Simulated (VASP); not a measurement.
# Si2W3 (Cm) in VASP: single point with PBEsol

Aim: the single point of Si2W3 with PBEsol.

All numbers are computed with VASP 6.6.1; they aren't measurements. Logs are shortened: lines on timing, memory, paths and dates and some standing lists are left out, and cuts for length are marked.

## Step 1: The cell of the first run

The structure is monoclinic, space group Cm (No. 8). Conventional cell: a = 9.309 Å, b = 9.309 Å, c = 3.275 Å, α = 90.00°, β = 90.00°, γ = 90.00°. Within 3.3 Å of Si (site symmetry m) lie 8 W at 2.46 to 2.60 Å and 3 Si at 2.50 to 3.27 Å. Si (site symmetry m) has 3 Si at 2.50 to 3.27 Å and 8 W at 2.52 to 2.57 Å within 3.3 Å. Si (site symmetry 1) has 3 Si at 2.50 to 3.27 Å and 8 W at 2.52 to 2.57 Å within 3.3 Å. Within 3.4 Å of W (site symmetry 1) lie 4 Si at 2.57 Å and 10 W at 2.97 to 3.27 Å. W (site symmetry m) has 6 Si at 2.52 to 2.54 Å and 7 W at 2.97 to 3.27 Å within 3.3 Å. W (site symmetry m) has 6 Si at 2.46 to 2.58 Å and 7 W at 2.97 to 3.27 Å within 3.3 Å. Within 3.3 Å of W (site symmetry 1) lie 6 Si at 2.48 to 2.60 Å and 7 W at 2.97 to 3.27 Å.

## Step 2: Single point, PBEsol (atom 1 (Si) moved +0.090 Å towards its neighbour atom 1 (Si) at 3.275 Å)

INCAR reads:

```
SYSTEM = Si2W3
PREC = Accurate
ENCUT = 520
EDIFF = 1E-6
ISMEAR = 0
SIGMA = 0.15
LREAL = .False.
LASPH = .True.
NELM = 80
ALGO = Fast
ISIF = 2
LWAVE = .False.
LCHARG = .False.
GGA = PS
NBANDS = 61
```

KPOINTS reads:

```
regular mesh
0
Gamma
  6 6 12
  0 0 0
```

POSCAR reads:

```
Si2W3
1.0
    6.5824376067      0.0000000000      0.0000000000
    0.0000000000      6.5824376067      0.0000000000
    0.0000000000      0.0000000000      3.2749106405
Si W
4 6
Direct
    0.1340783106      0.6340783106     -0.0274816659
    0.8659216894      0.3659216894      0.0000000000
    0.6340783106      0.8659216894      0.0000000000
    0.3659216894      0.1340783106      0.0000000000
    0.5000000000      0.5000000000      0.0000000000
    0.0000000000      0.0000000000      0.0000000000
    0.6598576525      0.1598576525      0.5000000000
    0.3401423475      0.8401423475      0.5000000000
    0.1598576525      0.3401423475      0.5000000000
    0.8401423475      0.6598576525      0.5000000000
```

Potentials or basis: VASP PAW PBE potentials, release 64 (Si, W_sv).

The run is started by

```
> cat potpaw_PBE.64/Si/POTCAR potpaw_PBE.64/W_sv/POTCAR > POTCAR
> mpirun -np 1 vasp_std > vasp.out
```

OUTCAR:

```text
SYSTEM = Si2W3
   PREC = Accurate
   ENCUT = 520
   EDIFF = 1E-6
   ISMEAR = 0
   LREAL = .False.
   LASPH = .True.
   NELM = 80
   ISIF = 2
   GGA = PS

 ion  position               nearest neighbor table
   1  0.134  0.634  0.973-   8 2.46   9 2.48  10 2.48   2 2.50   6 2.57   5 2.57   8 2.58   9 2.60
                            10 2.60
   2  0.866  0.366  0.000-   1 2.50   7 2.52   7 2.52  10 2.54   9 2.54   9 2.54  10 2.54   5 2.57
                             6 2.57
   3  0.634  0.866  0.000-   4 2.50  10 2.52  10 2.52   7 2.54   7 2.54   8 2.54   8 2.54   5 2.57
                             6 2.57
   4  0.366  0.134  0.000-   3 2.50   9 2.52   9 2.52   7 2.54   7 2.54   8 2.54   8 2.54   5 2.57
                             6 2.57
   5  0.500  0.500  0.000-   2 2.57   3 2.57   4 2.57   1 2.57   7 2.97   8 2.97   9 2.97  10 2.97
                             7 2.97   8 2.97   9 2.97  10 2.97
   6  0.000  0.000  0.000-   2 2.57   3 2.57   4 2.57   1 2.57   7 2.97   8 2.97   9 2.97  10 2.97
                             7 2.97   8 2.97   9 2.97  10 2.97
   7  0.660  0.160  0.500-   2 2.52   2 2.52   4 2.54   3 2.54   3 2.54   4 2.54   6 2.97   5 2.97
                             5 2.97   6 2.97   8 2.98
   8  0.340  0.840  0.500-   1 2.46   3 2.54   4 2.54   3 2.54   4 2.54   1 2.58   6 2.97   5 2.97
                             5 2.97   6 2.97   7 2.98
   9  0.160  0.340  0.500-   1 2.48   4 2.52   4 2.52   2 2.54   2 2.54   1 2.60   6 2.97   5 2.97
                             5 2.97   6 2.97  10 2.98
  10  0.840  0.660  0.500-   1 2.48   3 2.52   3 2.52   2 2.54   2 2.54   1 2.60   6 2.97   5 2.97
                             5 2.97   6 2.97   9 2.98

  LATTYP: Found a simple tetragonal cell.
 ALAT       =     6.5824376067
 C/A-ratio  =     0.4975224736

  Lattice vectors:

 A1 = (   6.5824376067,   0.0000000000,   0.0000000000)
 A2 = (   0.0000000000,   6.5824376067,   0.0000000000)
 A3 = (   0.0000000000,   0.0000000000,   3.2749106405)

Analysis of symmetry for initial positions (statically):
=====================================================================
 Subroutine PRICEL returns:
 Original cell was already a primitive cell.

 Routine SETGRP: Setting up the symmetry group for a
 simple tetragonal supercell.

 Subroutine GETGRP returns: Found  2 space group operations
 (whereof  1 operations were pure point group operations)
 out of a pool of 16 trial point group operations.

The static configuration has the point symmetry C_1 .
 The point group associated with its full space group is C_1h.

Analysis of symmetry for dynamics (positions and initial velocities):
=====================================================================
 Subroutine PRICEL returns:
 Original cell was already a primitive cell.

 Routine SETGRP: Setting up the symmetry group for a
 simple tetragonal supercell.

 Subroutine GETGRP returns: Found  2 space group operations
 (whereof  1 operations were pure point group operations)
 out of a pool of 16 trial point group operations.

The dynamic configuration has the point symmetry C_1 .
 The point group associated with its full space group is C_1h.

 Subroutine INISYM returns: Found  2 space group operations
 (whereof  1 operations are pure point group operations),
 and found     1 'primitive' translations

----------------------------------------------------------------------------------------

                                     Primitive cell

  volume of cell :     141.8969

  direct lattice vectors                    reciprocal lattice vectors
     6.582437607  0.000000000  0.000000000     0.151919404  0.000000000  0.000000000
     0.000000000  6.582437607  0.000000000     0.000000000  0.151919404  0.000000000
     0.000000000  0.000000000  3.274910640     0.000000000  0.000000000  0.305351843

  length of vectors
     6.582437607  6.582437607  3.274910640     0.151919404  0.151919404  0.305351843

  position of ions in fractional coordinates (direct lattice)
     0.134078311  0.634078311  0.972518334
     0.865921689  0.365921689  0.000000000
     0.634078311  0.865921689  0.000000000
     0.365921689  0.134078311  0.000000000
     0.500000000  0.500000000  0.000000000
     0.000000000  0.000000000  0.000000000
     0.659857653  0.159857653  0.500000000
     0.340142347  0.840142347  0.500000000
     0.159857653  0.340142347  0.500000000
     0.840142347  0.659857653  0.500000000

  ion indices of the primitive-cell ions
   primitive index   ion index
                 1           1
                 2           2
                 3           3
                 4           4
                 5           5
                 6           6
                 7           7
                 8           8
                 9           9
                10          10

----------------------------------------------------------------------------------------

 KPOINTS: regular mesh

Automatic generation of k-mesh.
 Grid dimensions read from file:
 generate k-points for:    6    6   12

 Generating k-lattice:

  Cartesian coordinates                     Fractional coordinates (reciprocal lattice)
     0.025319901  0.000000000  0.000000000     0.166666667  0.000000000  0.000000000
     0.000000000  0.025319901  0.000000000     0.000000000  0.166666667  0.000000000
     0.000000000  0.000000000  0.025445987     0.000000000  0.000000000  0.083333333

  Length of vectors
     0.025319901  0.025319901  0.025445987

  Shift w.r.t. Gamma in fractional coordinates (k-lattice)
     0.000000000  0.000000000  0.000000000

 Subroutine IBZKPT returns following result:
 ===========================================

 Found    131 irreducible k-points:

 Following reciprocal coordinates:
            Coordinates               Weight
  0.000000  0.000000  0.000000      1.000000
  0.166667  0.000000  0.000000      4.000000
  0.333333  0.000000  0.000000      4.000000
  0.500000  0.000000  0.000000      2.000000
  0.166667  0.166667  0.000000      2.000000
 -0.166667  0.166667  0.000000      2.000000
[... 16 lines left out ...]
  0.333333  0.166667  0.083333      4.000000
 -0.166667  0.333333  0.083333      4.000000
 [... further k-points ...]
   k-points           NKPTS =    131   k-points in BZ     NKDIM =    131   number of bands    NBANDS=     61
   number of dos      NEDOS =    301   number of ions     NIONS =     10
   total plane-waves  NPLWV =  60000
   dimension x,y,z NGX =    50 NGY =   50 NGZ =   24
   dimension x,y,z NGXF=   100 NGYF=  100 NGZF=   48
   ions per type =               4   6
   NGX,Y,Z   is equivalent  to a cutoff of  12.63, 12.63, 12.18 a.u.
   NGXF,Y,Z  is equivalent  to a cutoff of  25.26, 25.26, 24.37 a.u.
 SYSTEM =  Si2W3
   PREC   = accura    normal or accurate (medium, high low for compatibility)
   ISTART =      0    job   : 0-new  1-cont  2-samecut
   ICHARG =      2    charge: 1-file 2-atom 10-const
   ISPIN  =      1    spin polarized calculation?
   LNONCOLLINEAR =      F non collinear calculations
   LSORBIT =      F    spin-orbit coupling
   LASPH  =      T    aspherical Exc in radial PAW
   ENCUT  =  520.0 eV  38.22 Ry    6.18 a.u.  12.24 12.24  6.09*2*pi/ulx,y,z
   NELM   =     80;   NELMIN=  2; NELMDL= -5     # of ELM steps
   EDIFF  = 0.1E-05   stopping-criterion for ELM
   LREAL  =      F    real-space projection
   EDIFFG = 0.1E-04   stopping-criterion for IOM
   NSW    =      0    number of steps for IOM
   IBRION =     -1    ionic relax: 0-MD 1-quasi-New 2-CG
   NFREE  =      0    steps in history (QN), initial steepest desc. (CG)
   ISIF   =      2    stress and relaxation
   ISYM   =      2    0-nonsym 1-usesym 2-fastsym
   POTIM  = 0.5000    time-step for ionic-motion
   TEBEG  =    0.0;   TEEND  =   0.0 temperature during run
   PSTRESS=    0.0 pullay stress
   NELECT =     100.0000    total number of electrons
   NUPDOWN=      -1.0000    fix difference up-down
   EMIN   =  10.00;   EMAX   =-10.00  energy-range for DOS
   EFERMI =   0.00;   METHOD = LEGACY
   ISMEAR =     0;   SIGMA  =   0.15  broadening in eV -4-tet -1-fermi 0-gaus
   EFERMI_NEDOS =   21; number of points for ismear=-14 and -15
   IALGO  =     68    algorithm
   IMIX   =      4    mixing-type and parameters
     AMIX     =   0.40;   BMIX     =  1.00
     AMIX_MAG =   1.60;   BMIX_MAG =  1.00
  volume/ion in A,a.u.               =      14.19        95.76
  Fermi-wavevector in a.u.,A,eV,Ry     =   1.456858  2.753062 28.877479  2.122435
  Thomas-Fermi vector in A             =   2.573727
   LORBIT       =      0    0 simple, 1 ext, 2 COOP (PROOUT), +10 PAW based schemes
   GGA     = PS    functional components
   LHFCALC =     F    Hartree Fock is set to
   AEXX    =    0.0000 exact exchange contribution
   IVDW    =     0    specifies the selected vdW correction
   LEPSILON=     F    determine dielectric tensor
   LRPA    =     F    only Hartree local field effects (RPA)
 non-spin polarized calculation
 RMM-DIIS sequential band-by-band and
 Gauss-broadening in eV      SIGMA  =   0.15
  energy-cutoff  :      520.00
  volume of cell :      141.90
 maximum number of plane-waves:      3848
 NGX is ok and might be reduce to    50

 number of electron     100.0000001 magnetization

 Free energy of the ion-electron system (eV)
  ---------------------------------------------------
  ext. energy  EPLUGINS =         0.00000000
  ---------------------------------------------------
  free energy    TOTEN  =      -106.21715953 eV

  energy without entropy =     -106.15413342  energy(sigma->0) =     -106.18564647

 E-fermi :  11.9465     XC(G=0): -13.1784

 val. band max:       11.9461581740   @ k =   0.5000   0.5000   0.0000
 cond. band min:      11.9465401260   @ k =  -0.3333   0.0000   0.2500
 fundamental gap:      0.0003819520
 Fermi energy:        11.9465100934

 k-point     1 :       0.0000    0.0000    0.0000
  band No.  band energies     occupation
      1     -62.3277      2.00000
      2     -62.3202      2.00000
      3     -62.3110      2.00000
      4     -62.3110      2.00000
      5     -62.0421      2.00000
      6     -62.0389      2.00000
[... 53 lines left out ...]
     60      13.5401      0.00000
     61      13.5427      0.00000

 k-point     2 :       0.1667    0.0000    0.0000
  band No.  band energies     occupation
      1     -62.3271      2.00000
      2     -62.3206      2.00000
      3     -62.3113      2.00000
      4     -62.3110      2.00000
      5     -62.0419      2.00000
      6     -62.0391      2.00000
[... 53 lines left out ...]
     60      13.5950      0.00000
     61      13.6784      0.00000

 k-point     3 :       0.3333    0.0000    0.0000
  band No.  band energies     occupation
      1     -62.3256      2.00000
      2     -62.3216      2.00000
      3     -62.3117      2.00000
      4     -62.3111      2.00000
      5     -62.0413      2.00000
      6     -62.0397      2.00000
[... 1333 lines left out ...]
     60      13.8522      0.00000
     61      14.1966      0.00000

 k-point    24 :      -0.1667    0.3333    0.0833
  band No.  band energies     occupation
      1     -62.3247      2.00000
      2     -62.3212      2.00000
      3     -62.3116      2.00000
      4     -62.3109      2.00000
      5     -62.0409      2.00000
      6     -62.0396      2.00000
[... 53 lines left out ...]
     60      13.8377      0.00000
     61      14.2148      0.00000

 [... further k-points ...]

------------------------ aborting loop because EDIFF is reached ----------------------------------------

  FORCE on cell =-STRESS in cart. coord.  units (eV):
  Direction    XX          YY          ZZ          XY          YZ          ZX
  --------------------------------------------------------------------------------------
  -------------------------------------------------------------------------------------
  Total        0.5219899      0.5219899      0.5669828      0.0525702     -0.0046225     -0.0046225
  in kB        5.8938586      5.8938586      6.4018797      0.5935767     -0.0521931     -0.0521929
  external PRESSURE =       6.0631989 kB  Pullay stress =       0.0000000 kB

 VOLUME and BASIS-vectors are now :
 -----------------------------------------------------------------------------
  energy-cutoff  :      520.00
  volume of cell :      141.90
      direct lattice vectors                 reciprocal lattice vectors
     6.582437607  0.000000000  0.000000000     0.151919404  0.000000000  0.000000000
     0.000000000  6.582437607  0.000000000     0.000000000  0.151919404  0.000000000
     0.000000000  0.000000000  3.274910640     0.000000000  0.000000000  0.305351843

 POSITION                                       TOTAL-FORCE (eV/Angst)
 -----------------------------------------------------------------------------------
      0.88256      4.17378      3.18491         0.027940      0.027940      1.206685
      5.69988      2.40866      0.00000        -0.007378     -0.007378      0.025636
      4.17378      5.69988      0.00000         0.011777     -0.012086     -0.042104
      2.40866      0.88256      0.00000        -0.012086      0.011777     -0.042104
      3.29122      3.29122      0.00000        -0.008679      0.002526     -0.014761
      0.00000      0.00000      0.00000         0.002526     -0.008679     -0.014761
      4.34347      1.05225      1.63746         0.022970      0.022970      0.017880
      2.23897      5.53018      1.63746         0.029891      0.029891     -0.431428
      1.05225      2.23897      1.63746         0.024153     -0.091115     -0.352522
      5.53018      4.34347      1.63746        -0.091115      0.024153     -0.352522
 -----------------------------------------------------------------------------------
    total drift:                               -0.000014     -0.000014      0.000034

  FREE ENERGIE OF THE ION-ELECTRON SYSTEM (eV)
  ---------------------------------------------------
  free  energy   TOTEN  =      -106.2171595306 eV

  energy  without entropy=     -106.1541334163  energy(sigma->0) =     -106.18564647
```

Wall time 12 min (1 thread of Intel Xeon 6975P-C (Granite Rapids), shared host); peak memory 0.8 GiB.

What came out:

```yaml
Free_energy: -106.2172 eV
Pressure: 0.6 GPa
Largest_force: 1.207 eV/Å
Band_gap_on_the_k_mesh: zero (bands 50 and 51 overlap by 1.71 eV)
```

Forces in eV/Å, atoms in the order of the input:
```
Si   0.028  0.028  1.207
Si  -0.007 -0.007  0.026
Si   0.012 -0.012 -0.042
Si  -0.012  0.012 -0.042
W   -0.009  0.003 -0.015
W    0.003 -0.009 -0.015
W    0.023  0.023  0.018
W    0.030  0.030 -0.431
W    0.024 -0.091 -0.353
W   -0.091  0.024 -0.353
```

Stress tensor (GPa, compression positive):
```
 0.59  0.06 -0.01
 0.06  0.59 -0.01
-0.01 -0.01  0.64
```

Caveat: the cell differs from its parent crystal (atom 1 (Si) moved +0.090 Å towards its neighbour atom 1 (Si) at 3.275 Å); the PAW data sets were made with another functional, which shifts forces and pressure a little; spin-orbit coupling is left out, which moves the levels of the heavy elements.
